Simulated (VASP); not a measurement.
# Na3B4H16 (a cell with a defect) in VASP: notebook

The runs below take Na3B4H16 (a cell with a defect) through single point, with PBEsol.

Program: VASP 6.6.1. These are calculated values, not measurements. Logs are shortened: lines on timing, memory, paths and dates and some standing lists are left out, and cuts for length are marked.

## Step 1: The cell of the first run

The cell holds a defect, 23 atoms: a = 9.730 Å, b = 4.780 Å, c = 6.566 Å, α = 90.00°, β = 90.00°, γ = 90.00°.

## Step 2: Single point, PBEsol

INCAR reads:

```
SYSTEM = Na3B4H16
PREC     = Accurate       ! precision mode
ENCUT    = 420            ! plane-wave cutoff, eV
EDIFF    = 1E-6           ! SCF threshold, eV
ISMEAR   = -1             ! smearing method
SIGMA    = 0.05           ! smearing width, eV
LREAL    = .FALSE.        ! projectors in reciprocal space
LASPH    = .TRUE.         ! aspherical terms in the spheres
NELM     = 120            ! most SCF steps
ALGO     = Normal         ! electronic algorithm
ISIF     = 2              ! what is computed and relaxed
LWAVE    = .FALSE.        ! write WAVECAR
LCHARG   = .TRUE.         ! write CHGCAR
GGA      = PS             ! functional
LELF     = .TRUE.         ! ELF
LVHAR    = .TRUE.       
NBANDS   = 42             ! bands
GGA_COMPAT= .FALSE.
```

KPOINTS reads:

```
regular mesh
0
G
  1 2 2
  0 0 0
```

POSCAR reads:

```
Na3B4H16
1.0
    9.7297950000      0.0000000000      0.0000000000
    0.0000000000      4.7795200000      0.0000000000
    0.0000000000      0.0000000000      6.5659040000
Na B H
3 4 16
Direct
    0.3899465508      0.5746392943      0.5679187512
    0.1182142070      0.1894123259     -0.0000761510
    0.7933980110      0.7229805503      0.6018668564
    0.3292052916      0.1156810726      0.3438064279
    0.7921441305      0.5065362212      0.2082119994
    0.6062923217      1.0525324719      0.7627434090
   -0.0156221174      0.8098930437      0.8810972564
    0.3649717183      0.3484031869      0.3002176090
    0.8865962746      0.2603399505      0.2330981385
    0.7077435856      1.1484626071      0.8605364928
    0.0995293323      0.8616555637      0.7558441305
    0.5838560833      0.8858420929      0.9295140471
   -0.0836708276      1.0547084226      0.9729353338
    0.2149582802      0.0642323915      0.3036444030
    0.6224386023      0.4509867100      0.0538844308
    0.3984153829     -0.0525366564      0.2564003373
    0.7437052888      0.5456196438      0.3618237489
    0.5375858381      1.2371953669      0.7208146814
   -0.1147917299      0.7495104111      0.8248978359
    0.3898334960      0.0832301152      0.5160751665
    0.6994289191      0.4729763658      1.0083303076
    0.6596850191      0.9353449719      0.5697463746
   -0.0384900196      0.6330761248      0.0436649698
```

Potentials or basis: VASP PAW PBE potentials, release 64 (Na_pv, B, H).

On the command line:

```bash
cat potpaw_PBE.64/Na_pv/POTCAR potpaw_PBE.64/B/POTCAR potpaw_PBE.64/H/POTCAR > POTCAR
mpirun -np 1 vasp_std > vasp.out
```

OUTCAR:

```text
SYSTEM = Na3B4H16
   PREC = Accurate
   ENCUT = 420
   EDIFF = 1E-6
   ISMEAR = -1
   LREAL = .FALSE.
   LASPH = .TRUE.
   NELM = 120
   ISIF = 2
   GGA = PS

 ion  position               nearest neighbor table
   1  0.390  0.575  0.568-
   2  0.118  0.189  1.000-   7 2.37
   3  0.793  0.723  0.602-  22 1.66  19 1.72
   4  0.329  0.116  0.344-  14 1.17  16 1.20   8 1.20  20 1.29
   5  0.792  0.507  0.208-  17 1.13   9 1.50
   6  0.606  0.053  0.763-  18 1.14  10 1.26  12 1.37  22 1.48
   7  0.984  0.810  0.881-  19 1.07  23 1.38  11 1.41  13 1.47   2 2.37
   8  0.365  0.348  0.300-   4 1.20
   9  0.887  0.260  0.233-   5 1.50
  10  0.708  0.148  0.861-   6 1.26
  11  0.100  0.862  0.756-   7 1.41
  12  0.584  0.886  0.930-   6 1.37
  13  0.916  0.055  0.973-   7 1.47
  14  0.215  0.064  0.304-   4 1.17
  15  0.622  0.451  0.054-  21 0.81
  16  0.398  0.947  0.256-   4 1.20
  17  0.744  0.546  0.362-   5 1.13
  18  0.538  0.237  0.721-   6 1.14
  19  0.885  0.750  0.825-   7 1.07   3 1.72
  20  0.390  0.083  0.516-   4 1.29
  21  0.699  0.473  0.008-  15 0.81
  22  0.660  0.935  0.570-   6 1.48   3 1.66
  23  0.962  0.633  0.044-   7 1.38

  LATTYP: Found a simple orthorhombic cell.
 ALAT       =     4.7795200000
 B/A-ratio  =     1.3737580343
 C/A-ratio  =     2.0357263909

  Lattice vectors:

 A1 = (   0.0000000000,   4.7795200000,   0.0000000000)
 A2 = (   0.0000000000,   0.0000000000,   6.5659040000)
 A3 = (   9.7297950000,   0.0000000000,   0.0000000000)

Analysis of symmetry for initial positions (statically):
=====================================================================
 Subroutine PRICEL returns:
 Original cell was already a primitive cell.

 Routine SETGRP: Setting up the symmetry group for a
 simple orthorhombic supercell.

 Subroutine GETGRP returns: Found  1 space group operations
 (whereof  1 operations were pure point group operations)
 out of a pool of  8 trial point group operations.

The static configuration has the point symmetry C_1 .

Analysis of symmetry for dynamics (positions and initial velocities):
=====================================================================
 Subroutine PRICEL returns:
 Original cell was already a primitive cell.

 Routine SETGRP: Setting up the symmetry group for a
 simple orthorhombic supercell.

 Subroutine GETGRP returns: Found  1 space group operations
 (whereof  1 operations were pure point group operations)
 out of a pool of  8 trial point group operations.

The dynamic configuration has the point symmetry C_1 .

 Subroutine INISYM returns: Found  1 space group operations
 (whereof  1 operations are pure point group operations),
 and found     1 'primitive' translations

----------------------------------------------------------------------------------------

                                     Primitive cell

  volume of cell :     305.3392

  direct lattice vectors                    reciprocal lattice vectors
     9.729795000  0.000000000  0.000000000     0.102777088  0.000000000  0.000000000
     0.000000000  4.779520000  0.000000000     0.000000000  0.209226031  0.000000000
     0.000000000  0.000000000  6.565904000     0.000000000  0.000000000  0.152301953

  length of vectors
     9.729795000  4.779520000  6.565904000     0.102777088  0.209226031  0.152301953

  position of ions in fractional coordinates (direct lattice)
     0.389946551  0.574639294  0.567918751
     0.118214207  0.189412326  0.999923849
     0.793398011  0.722980550  0.601866856
     0.329205292  0.115681073  0.343806428
     0.792144130  0.506536221  0.208211999
     0.606292322  0.052532472  0.762743409
[... 15 lines left out ...]
     0.659685019  0.935344972  0.569746375
     0.961509980  0.633076125  0.043664970

  ion indices of the primitive-cell ions
   primitive index   ion index
                 1           1
                 2           2
                 3           3
                 4           4
                 5           5
                 6           6
[... 15 lines left out ...]
                22          22
                23          23

----------------------------------------------------------------------------------------

 KPOINTS: regular mesh

Automatic generation of k-mesh.
 Grid dimensions read from file:
 generate k-points for:    1    2    2

 Generating k-lattice:

  Cartesian coordinates                     Fractional coordinates (reciprocal lattice)
     0.102777088  0.000000000  0.000000000     1.000000000  0.000000000  0.000000000
     0.000000000  0.104613016  0.000000000     0.000000000  0.500000000  0.000000000
     0.000000000  0.000000000  0.076150976     0.000000000  0.000000000  0.500000000

  Length of vectors
     0.102777088  0.104613016  0.076150976

  Shift w.r.t. Gamma in fractional coordinates (k-lattice)
     0.000000000  0.000000000  0.000000000

 Subroutine IBZKPT returns following result:
 ===========================================

 Found      4 irreducible k-points:

 Following reciprocal coordinates:
            Coordinates               Weight
  0.000000  0.000000  0.000000      1.000000
  0.000000  0.500000  0.000000      1.000000
  0.000000  0.000000  0.500000      1.000000
  0.000000  0.500000  0.500000      1.000000
   k-points           NKPTS =      4   k-points in BZ     NKDIM =      4   number of bands    NBANDS=     42
   number of dos      NEDOS =    301   number of ions     NIONS =     23
   total plane-waves  NPLWV = 107520
   dimension x,y,z NGX =    70 NGY =   32 NGZ =   48
   dimension x,y,z NGXF=   140 NGYF=   64 NGZF=   96
   ions per type =               3   4  16
   NGX,Y,Z   is equivalent  to a cutoff of  11.96, 11.13, 12.15 a.u.
   NGXF,Y,Z  is equivalent  to a cutoff of  23.92, 22.26, 24.31 a.u.
 SYSTEM =  Na3B4H16
   PREC   = accura    normal or accurate (medium, high low for compatibility)
   ISTART =      0    job   : 0-new  1-cont  2-samecut
   ICHARG =      2    charge: 1-file 2-atom 10-const
   ISPIN  =      1    spin polarized calculation?
   LNONCOLLINEAR =      F non collinear calculations
   LSORBIT =      F    spin-orbit coupling
   LASPH  =      T    aspherical Exc in radial PAW
   ENCUT  =  420.0 eV  30.87 Ry    5.56 a.u.  16.26  7.99 10.97*2*pi/ulx,y,z
   NELM   =    120;   NELMIN=  2; NELMDL= -5     # of ELM steps
   EDIFF  = 0.1E-05   stopping-criterion for ELM
   LREAL  =      F    real-space projection
   EDIFFG = 0.1E-04   stopping-criterion for IOM
   NSW    =      0    number of steps for IOM
   IBRION =     -1    ionic relax: 0-MD 1-quasi-New 2-CG
   NFREE  =      0    steps in history (QN), initial steepest desc. (CG)
   ISIF   =      2    stress and relaxation
   ISYM   =      2    0-nonsym 1-usesym 2-fastsym
   POTIM  = 0.5000    time-step for ionic-motion
   TEBEG  =    0.0;   TEEND  =   0.0 temperature during run
   PSTRESS=    0.0 pullay stress
   NELECT =      49.0000    total number of electrons
   NUPDOWN=      -1.0000    fix difference up-down
   EMIN   =  10.00;   EMAX   =-10.00  energy-range for DOS
   EFERMI =   0.00;   METHOD = LEGACY
   ISMEAR =    -1;   SIGMA  =   0.05  broadening in eV -4-tet -1-fermi 0-gaus
   EFERMI_NEDOS =   21; number of points for ismear=-14 and -15
   IALGO  =     38    algorithm
   IMIX   =      4    mixing-type and parameters
     AMIX     =   0.40;   BMIX     =  1.00
     AMIX_MAG =   1.60;   BMIX_MAG =  1.00
  volume/ion in A,a.u.               =      13.28        89.59
  Fermi-wavevector in a.u.,A,eV,Ry     =   0.889637  1.681170 10.768378  0.791453
  Thomas-Fermi vector in A             =   2.011223
   LORBIT       =      0    0 simple, 1 ext, 2 COOP (PROOUT), +10 PAW based schemes
   GGA     = PS    functional components
   LHFCALC =     F    Hartree Fock is set to
   AEXX    =    0.0000 exact exchange contribution
   IVDW    =     0    specifies the selected vdW correction
   LEPSILON=     F    determine dielectric tensor
   LRPA    =     F    only Hartree local field effects (RPA)
 non-spin polarized calculation
  energy-cutoff  :      420.00
  volume of cell :      305.34
 maximum number of plane-waves:      5980
 NGX is ok and might be reduce to    70

 number of electron      49.0000000 magnetization

 Free energy of the ion-electron system (eV)
  ---------------------------------------------------
  ext. energy  EPLUGINS =         0.00000000
  ---------------------------------------------------
  free energy    TOTEN  =       -79.99777611 eV

  energy without entropy =      -79.97356254  energy(sigma->0) =      -79.98566932

 E-fermi :  -1.0624     XC(G=0):  -6.3490

 val. band max:       -1.1684904957   @ k =   0.0000   0.5000   0.5000
 cond. band min:      -0.9416775416   @ k =   0.0000   0.0000   0.5000
 fundamental gap:      0.2268129540
 Fermi energy:        -1.0623652669

 k-point     1 :       0.0000    0.0000    0.0000
  band No.  band energies     occupation
      1     -25.6031      2.00000
      2     -25.5562      2.00000
      3     -25.5089      2.00000
      4     -25.4006      2.00000
      5     -25.3783      2.00000
      6     -25.3456      2.00000
[... 28 lines left out ...]
     35       4.3840      0.00000
     36       4.4856      0.00000

 k-point     2 :       0.0000    0.5000    0.0000
  band No.  band energies     occupation
      1     -25.6030      2.00000
      2     -25.5560      2.00000
      3     -25.5114      2.00000
      4     -25.4005      2.00000
      5     -25.3799      2.00000
      6     -25.3455      2.00000
[... 28 lines left out ...]
     35       4.2042      0.00000
     36       4.3316      0.00000

 k-point     3 :       0.0000    0.0000    0.5000
  band No.  band energies     occupation
      1     -25.6031      2.00000
      2     -25.5562      2.00000
      3     -25.5089      2.00000
      4     -25.4007      2.00000
      5     -25.3783      2.00000
      6     -25.3457      2.00000
[... 28 lines left out ...]
     35       4.5398      0.00000
     36       4.9398      0.00000

 k-point     4 :       0.0000    0.5000    0.5000
  band No.  band energies     occupation
      1     -25.6030      2.00000
      2     -25.5561      2.00000
      3     -25.5114      2.00000
      4     -25.4006      2.00000
      5     -25.3799      2.00000
      6     -25.3455      2.00000
[... 28 lines left out ...]
     35       4.2457      0.00000
     36       4.8243      0.00000
 [bands above 36 left out]

------------------------ aborting loop because EDIFF is reached ----------------------------------------

  FORCE on cell =-STRESS in cart. coord.  units (eV):
  Direction    XX          YY          ZZ          XY          YZ          ZX
  --------------------------------------------------------------------------------------
  -------------------------------------------------------------------------------------
  Total        1.9155870     -3.7808412     -3.8606923      2.2759412      3.1084384      3.3798756
  in kB       10.0514789    -19.8388511    -20.2578461     11.9423315     16.3106151     17.7349023
  external PRESSURE =     -10.0150728 kB  Pullay stress =       0.0000000 kB

 VOLUME and BASIS-vectors are now :
 -----------------------------------------------------------------------------
  energy-cutoff  :      420.00
  volume of cell :      305.34
      direct lattice vectors                 reciprocal lattice vectors
     9.729795000  0.000000000  0.000000000     0.102777088  0.000000000  0.000000000
     0.000000000  4.779520000  0.000000000     0.000000000  0.209226031  0.000000000
     0.000000000  0.000000000  6.565904000     0.000000000  0.000000000  0.152301953

 POSITION                                       TOTAL-FORCE (eV/Angst)
 -----------------------------------------------------------------------------------
      3.79410      2.74650      3.72890         0.249625      0.362079     -0.061099
      1.15020      0.90530      6.56540         0.510021      0.689505      0.577248
      7.71960      3.45550      3.95180         1.067195     -0.910238     -0.157973
      3.20310      0.55290      2.25740         1.809405     -0.219088      1.028099
      7.70740      2.42100      1.36710         2.628001     -2.985780     -1.936981
      5.89910      0.25108      5.00810         2.936221     -2.454362      0.736275
[... 15 lines left out ...]
      6.41860      4.47050      3.74090        -2.647809      1.840794      2.021454
      9.35529      3.02580      0.28670         1.038306      0.856289     -0.759561
 -----------------------------------------------------------------------------------
    total drift:                                0.000800     -0.002041     -0.000055

  FREE ENERGIE OF THE ION-ELECTRON SYSTEM (eV)
  ---------------------------------------------------
  free  energy   TOTEN  =       -79.9977761074 eV

  energy  without entropy=      -79.9735625362  energy(sigma->0) =      -79.98566932
```

It took 47 s on 1 thread of Intel Xeon 8481C, shared host; peak memory 0.32 GiB.

What came out:

```yaml
Free_energy: -79.9978 eV
Pressure: -1.0 GPa
Largest_force: 4.424 eV/Å
Band_gap_on_the_k_mesh: zero (an odd number of electrons rules out a gap without spin polarisation)
```

Forces on the atoms (eV/Å):
```
Na   0.250  0.362 -0.061
Na   0.510  0.690  0.577
Na   1.067 -0.910 -0.158
B    1.809 -0.219  1.028
B    2.628 -2.986 -1.937
B    2.936 -2.454  0.736
B    2.347  2.141  2.686
H    0.052  0.527 -0.735
H   -2.137  2.007 -0.712
H    0.050 -0.084 -1.085
H   -1.825 -0.705  1.353
H   -0.519  0.625 -2.064
H    1.608 -1.803 -1.009
H   -1.500 -0.188  0.408
H   -0.104 -0.108  0.935
H    0.480 -0.289 -0.827
H   -1.649  0.456  0.948
H   -1.475  1.283 -0.253
H   -2.649 -1.226 -1.591
H   -1.357 -0.048 -0.094
H    1.088  0.230  0.592
H   -2.648  1.841  2.021
H    1.038  0.856 -0.760
```

Levels at points of the mesh, in eV from the Fermi level:
```tsv
k point	band 21	band 22	band 23	band 24	band 25	band 26	band 27	band 28
(0.00, 0.00, 0.00)	-2.98	-2.49	-2.28	-1.89	0.14	1.39	2.31	3.38
(0.00, 0.50, 0.00)	-3.15	-2.57	-2.19	-1.80	-0.17	1.53	2.84	3.37
(0.00, 0.00, 0.50)	-2.94	-2.57	-2.35	-1.73	0.12	1.58	2.58	3.37
(0.00, 0.50, 0.50)	-3.08	-2.61	-2.36	-1.60	-0.11	1.54	2.67	3.64
```

Caveat: the k points lie up to 0.66 Å⁻¹ apart, too coarse for converged energies and pressures of a metal; the atoms stand as in a frame of molecular dynamics; the PAW data sets were made with another functional, which shifts forces and pressure a little; an odd number of electrons without spin polarisation forces a metal; a magnetic or distorted state may lie lower.

[end of part 1 of 2]

The gap in the log of VASP goes by the Fermi energy; the results here count the filled bands.